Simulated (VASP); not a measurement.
# Cs2BN2 (P4/mmm) in VASP: further runs

The runs below take Cs2BN2 through single point, relaxation of cell and atoms, with PBE.

Program: VASP 6.6.1. These are calculated values, not measurements. Logs are shortened: lines on timing, memory, paths and dates and some standing lists are left out, and cuts for length are marked.

## (1) The cell of the first run

Symmetry: P4/mmm, No. 123, tetragonal system. The conventional cell has a = 4.412 Å, b = 4.412 Å, c = 8.209 Å, α = 90.00°, β = 90.00°, γ = 90.00°. Within 4.2 Å of Cs (site symmetry 4mm) lie 4 N at 3.18 Å and 4 B at 3.75 Å and 2 Cs at 4.05 to 4.16 Å. Within 2.0 Å of B (site symmetry 4/mmm) lie 2 N at 1.46 Å. Within 2.0 Å of N (site symmetry 4mm) lie 1 B at 1.46 Å.

The cell was generated, and may not be a known phase.

## (2) Single point, PBE, collinear spin, ferromagnetic start

INCAR

```
PREC = Accurate ; ENCUT = 600
EDIFF = 1E-6 ; ISMEAR = 0
SIGMA = 0.1 ; LREAL = False
LASPH = True ; NELM = 200
ALGO = Normal ; ISIF = 2
LWAVE = False ; LCHARG = False
ISPIN = 2 ; MAGMOM = 0 0 0 1 1
LORBIT = 11 ; GGA = PE
NBANDS = 28 ; GGA_COMPAT = False
```

KPOINTS

```
Automatic mesh
0
Gamma
  4 4 2
```

POSCAR

```
Cs2BN2
1.0
    4.4124358600      0.0000000000      0.0000000000
    0.0000000000      4.4124358600      0.0000000000
    0.0000000000      0.0000000000      8.2092864800
Cs B N
2 1 2
Direct
    0.0000000000      0.0000000000      0.7533951000
    0.0000000000      0.0000000000      0.2466049000
    0.5000000000      0.5000000000      0.5000000000
    0.5000000000      0.5000000000      0.3216734300
    0.5000000000      0.5000000000      0.6783265700
```

Potentials or basis: VASP PAW PBE potentials, release 64 (Cs_sv, B, N).

The run is started by

```console
$ cat potpaw_PBE.64/Cs_sv/POTCAR potpaw_PBE.64/B/POTCAR potpaw_PBE.64/N/POTCAR > POTCAR
$ mpirun -np 1 vasp_std > vasp.out
```

OUTCAR:

```text
PREC = Accurate
   ENCUT = 600
   EDIFF = 1E-6
   ISMEAR = 0
   LREAL = False
   LASPH = True
   NELM = 200
   ISIF = 2
   ISPIN = 2
   LORBIT = 11
   GGA = PE

 ion  position               nearest neighbor table
   1  0.000  0.000  0.753-
   2  0.000  0.000  0.247-
   3  0.500  0.500  0.500-   4 1.46   5 1.46
   4  0.500  0.500  0.322-   3 1.46
   5  0.500  0.500  0.678-   3 1.46

  LATTYP: Found a simple tetragonal cell.
 ALAT       =     4.4124358600
 C/A-ratio  =     1.8604885692

  Lattice vectors:

 A1 = (   4.4124358600,   0.0000000000,   0.0000000000)
 A2 = (   0.0000000000,   4.4124358600,   0.0000000000)
 A3 = (   0.0000000000,   0.0000000000,   8.2092864800)

Analysis of symmetry for initial positions (statically):
=====================================================================
 Subroutine PRICEL returns:
 Original cell was already a primitive cell.

 Routine SETGRP: Setting up the symmetry group for a
 simple tetragonal supercell.

 Subroutine GETGRP returns: Found 16 space group operations
 (whereof 16 operations were pure point group operations)
 out of a pool of 16 trial point group operations.

The static configuration has the point symmetry D_4h.

Analysis of symmetry for dynamics (positions and initial velocities):
=====================================================================
 Subroutine PRICEL returns:
 Original cell was already a primitive cell.

 Routine SETGRP: Setting up the symmetry group for a
 simple tetragonal supercell.

 Subroutine GETGRP returns: Found 16 space group operations
 (whereof 16 operations were pure point group operations)
 out of a pool of 16 trial point group operations.

The dynamic configuration has the point symmetry D_4h.

Analysis of structural, dynamic, and magnetic symmetry:
=====================================================================
 Subroutine PRICEL returns:
 Original cell was already a primitive cell.

 Routine SETGRP: Setting up the symmetry group for a
 simple tetragonal supercell.

 Subroutine GETGRP returns: Found 16 space group operations
 (whereof 16 operations were pure point group operations)
 out of a pool of 16 trial point group operations.

The overall configuration has the point symmetry D_4h.

 Subroutine INISYM returns: Found 16 space group operations
 (whereof 16 operations are pure point group operations),
 and found     1 'primitive' translations

----------------------------------------------------------------------------------------

                                     Primitive cell

  volume of cell :     159.8314

  direct lattice vectors                    reciprocal lattice vectors
     4.412435860  0.000000000  0.000000000     0.226632190  0.000000000  0.000000000
     0.000000000  4.412435860  0.000000000     0.000000000  0.226632190  0.000000000
     0.000000000  0.000000000  8.209286480     0.000000000  0.000000000  0.121813266

  length of vectors
     4.412435860  4.412435860  8.209286480     0.226632190  0.226632190  0.121813266

  position of ions in fractional coordinates (direct lattice)
     0.000000000  0.000000000  0.753395100
     0.000000000  0.000000000  0.246604900
     0.500000000  0.500000000  0.500000000
     0.500000000  0.500000000  0.321673430
     0.500000000  0.500000000  0.678326570

  ion indices of the primitive-cell ions
   primitive index   ion index
                 1           1
                 2           2
                 3           3
                 4           4
                 5           5

----------------------------------------------------------------------------------------

 KPOINTS: Automatic mesh

Automatic generation of k-mesh.
 Grid dimensions read from file:
 generate k-points for:    4    4    2

 Generating k-lattice:

  Cartesian coordinates                     Fractional coordinates (reciprocal lattice)
     0.056658047  0.000000000  0.000000000     0.250000000  0.000000000  0.000000000
     0.000000000  0.056658047  0.000000000     0.000000000  0.250000000  0.000000000
     0.000000000  0.000000000  0.060906633     0.000000000  0.000000000  0.500000000

  Length of vectors
     0.056658047  0.056658047  0.060906633

  Shift w.r.t. Gamma in fractional coordinates (k-lattice)
     0.000000000  0.000000000  0.000000000

 Subroutine IBZKPT returns following result:
 ===========================================

 Found     12 irreducible k-points:

 Following reciprocal coordinates:
            Coordinates               Weight
  0.000000  0.000000  0.000000      1.000000
  0.250000  0.000000  0.000000      4.000000
  0.500000  0.000000  0.000000      2.000000
  0.250000  0.250000  0.000000      4.000000
  0.500000  0.250000  0.000000      4.000000
  0.500000  0.500000  0.000000      1.000000
  0.000000  0.000000  0.500000      1.000000
  0.250000  0.000000  0.500000      4.000000
  0.500000  0.000000  0.500000      2.000000
  0.250000  0.250000  0.500000      4.000000
  0.500000  0.250000  0.500000      4.000000
  0.500000  0.500000  0.500000      1.000000
   k-points           NKPTS =     12   k-points in BZ     NKDIM =     12   number of bands    NBANDS=     28
   number of dos      NEDOS =    301   number of ions     NIONS =      5
   total plane-waves  NPLWV =  90720
   dimension x,y,z NGX =    36 NGY =   36 NGZ =   70
   dimension x,y,z NGXF=    72 NGYF=   72 NGZF=  140
   ions per type =               2   1   2
   NGX,Y,Z   is equivalent  to a cutoff of  13.56, 13.56, 14.18 a.u.
   NGXF,Y,Z  is equivalent  to a cutoff of  27.13, 27.13, 28.35 a.u.
 SYSTEM =  unknown system
   PREC   = accura    normal or accurate (medium, high low for compatibility)
   ISTART =      0    job   : 0-new  1-cont  2-samecut
   ICHARG =      2    charge: 1-file 2-atom 10-const
   ISPIN  =      2    spin polarized calculation?
   LNONCOLLINEAR =      F non collinear calculations
   LSORBIT =      F    spin-orbit coupling
   LASPH  =      T    aspherical Exc in radial PAW
   ENCUT  =  600.0 eV  44.10 Ry    6.64 a.u.   8.81  8.81 16.40*2*pi/ulx,y,z
   NELM   =    200;   NELMIN=  2; NELMDL= -5     # of ELM steps
   EDIFF  = 0.1E-05   stopping-criterion for ELM
   LREAL  =      F    real-space projection
   EDIFFG = 0.1E-04   stopping-criterion for IOM
   NSW    =      0    number of steps for IOM
   IBRION =     -1    ionic relax: 0-MD 1-quasi-New 2-CG
   NFREE  =      0    steps in history (QN), initial steepest desc. (CG)
   ISIF   =      2    stress and relaxation
   ISYM   =      2    0-nonsym 1-usesym 2-fastsym
   POTIM  = 0.5000    time-step for ionic-motion
   TEBEG  =    0.0;   TEEND  =   0.0 temperature during run
   PSTRESS=    0.0 pullay stress
   NELECT =      31.0000    total number of electrons
   NUPDOWN=      -1.0000    fix difference up-down
   EMIN   =  10.00;   EMAX   =-10.00  energy-range for DOS
   EFERMI =   0.00;   METHOD = LEGACY
   ISMEAR =     0;   SIGMA  =   0.10  broadening in eV -4-tet -1-fermi 0-gaus
   EFERMI_NEDOS =   21; number of points for ismear=-14 and -15
   IALGO  =     38    algorithm
   IMIX   =      4    mixing-type and parameters
     AMIX     =   0.40;   BMIX     =  1.00
     AMIX_MAG =   1.60;   BMIX_MAG =  1.00
  volume/ion in A,a.u.               =      31.97       215.72
  Fermi-wavevector in a.u.,A,eV,Ry     =   0.947635  1.790771 12.218209  0.898013
  Thomas-Fermi vector in A             =   2.075748
   LORBIT       =     11    0 simple, 1 ext, 2 COOP (PROOUT), +10 PAW based schemes
   GGA     = PE    functional components
   LHFCALC =     F    Hartree Fock is set to
   AEXX    =    0.0000 exact exchange contribution
   IVDW    =     0    specifies the selected vdW correction
   LEPSILON=     F    determine dielectric tensor
   LRPA    =     F    only Hartree local field effects (RPA)
 spin polarized calculation
 Gauss-broadening in eV      SIGMA  =   0.10
  energy-cutoff  :      600.00
  volume of cell :      159.83
 maximum number of plane-waves:      5392
 NGX is ok and might be reduce to    36

 number of electron      30.9999998 magnetization       0.9997604

 Free energy of the ion-electron system (eV)
  ---------------------------------------------------
  ext. energy  EPLUGINS =         0.00000000
  ---------------------------------------------------
  free energy    TOTEN  =       -25.43856784 eV

  energy without entropy =      -25.42086415  energy(sigma->0) =      -25.42971599

 E-fermi :   0.6832     XC(G=0):  -7.2542

 val. band max:        0.6380676227   @ k =   0.5000   0.2500   0.0000
 cond. band min:       0.7389867419   @ k =   0.5000   0.2500   0.5000
 fundamental gap:      0.1009191191
 Fermi energy:         0.6831546545

 spin component 1

 k-point     1 :       0.0000    0.0000    0.0000
  band No.  band energies     occupation
      1     -21.0868      1.00000
      2     -21.0066      1.00000
      3     -13.1239      1.00000
      4     -12.6239      1.00000
      5      -8.5300      1.00000
      6      -7.6608      1.00000
[... 349 lines left out ...]
     26       8.1966      0.00000
     27       9.4939      0.00000
 Fermi energy:         0.6831546545

 spin component 2

 k-point     1 :       0.0000    0.0000    0.0000
  band No.  band energies     occupation
      1     -21.0753      1.00000
      2     -20.9952      1.00000
      3     -12.5723      1.00000
      4     -11.9756      1.00000
      5      -8.5188      1.00000
      6      -7.6503      1.00000
[... 349 lines left out ...]
     26       8.1868      0.00000
     27       9.5536      0.00000
 [bands above 27 left out]

------------------------ aborting loop because EDIFF is reached ----------------------------------------

  FORCE on cell =-STRESS in cart. coord.  units (eV):
  Direction    XX          YY          ZZ          XY          YZ          ZX
  --------------------------------------------------------------------------------------
  -------------------------------------------------------------------------------------
  Total       -0.9388259     -0.9388259    -11.7478697      0.0000000     -0.0000000      0.0000000
  in kB       -9.4109487     -9.4109487   -117.7626259      0.0000000     -0.0000000      0.0000000
  external PRESSURE =     -45.5281744 kB  Pullay stress =       0.0000000 kB

 VOLUME and BASIS-vectors are now :
 -----------------------------------------------------------------------------
  energy-cutoff  :      600.00
  volume of cell :      159.83
      direct lattice vectors                 reciprocal lattice vectors
     4.412435860  0.000000000  0.000000000     0.226632190  0.000000000  0.000000000
     0.000000000  4.412435860  0.000000000     0.000000000  0.226632190  0.000000000
     0.000000000  0.000000000  8.209286480     0.000000000  0.000000000  0.121813266

 POSITION                                       TOTAL-FORCE (eV/Angst)
 -----------------------------------------------------------------------------------
      0.00000      0.00000      6.18484        -0.000000      0.000000     -0.177556
      0.00000      0.00000      2.02445        -0.000000      0.000000      0.177556
      2.20622      2.20622      4.10464        -0.000000     -0.000000      0.000000
      2.20622      2.20622      2.64071         0.000000     -0.000000      4.087505
      2.20622      2.20622      5.56858        -0.000000     -0.000000     -4.087505
 -----------------------------------------------------------------------------------
    total drift:                                0.000000      0.000000     -0.000000

  FREE ENERGIE OF THE ION-ELECTRON SYSTEM (eV)
  ---------------------------------------------------
  free  energy   TOTEN  =       -25.4385678372 eV

  energy  without entropy=      -25.4208641495  energy(sigma->0) =      -25.42971599

 total charge

# of ion       s       p       d       tot
------------------------------------------
    1        1.836   4.691   0.040   6.566
    2        1.836   4.691   0.040   6.566
    3        0.732   1.202   0.000   1.934
    4        1.273   2.305   0.000   3.577
    5        1.273   2.305   0.000   3.577
--------------------------------------------------
tot          6.948  15.193   0.080  22.220

 magnetization (x)

# of ion       s       p       d       tot
------------------------------------------
    1       -0.000   0.013   0.001   0.014
    2       -0.000   0.013   0.001   0.014
    3       -0.011  -0.056   0.000  -0.067
    4        0.010   0.348   0.000   0.358
    5        0.010   0.348   0.000   0.358
--------------------------------------------------
tot          0.008   0.666   0.002   0.677
```

Wall time 65 s (1 thread of Intel Xeon 6975P-C (Granite Rapids), shared host); peak memory 0.4 GiB.

Results:

- Free energy: -25.4386 eV
- Pressure: -4.6 GPa
- Largest force: 4.088 eV/Å
- Band gap on the k mesh: zero (filled and empty bands overlap)
- Net moment: 1.00 μB per cell
- Site moments: Cs +0.01; B -0.07; N +0.36 μB
- Valence electrons inside the program's atomic spheres: Cs 6.57; B 1.93; N 3.58

Forces in eV/Å, atoms in the order of the input:
```
Cs   0.000  0.000 -0.178
Cs   0.000  0.000  0.178
B    0.000  0.000  0.000
N    0.000  0.000  4.088
N    0.000  0.000 -4.088
```

Stress tensor (GPa, compression positive):
```
 -0.94   0.00   0.00
  0.00  -0.94   0.00
  0.00   0.00 -11.78
```

Caveat: the k points lie up to 0.38 Å⁻¹ apart, too coarse for converged energies and pressures of a metal; spin-orbit coupling is left out, which moves the levels of the heavy elements; forces of over 1 eV/Å act on the atoms, so gaps and moduli don't describe the material at rest.

(Part 1 of 2 ends here.)

The gap in the log of VASP goes by the Fermi energy; the results here count the filled bands.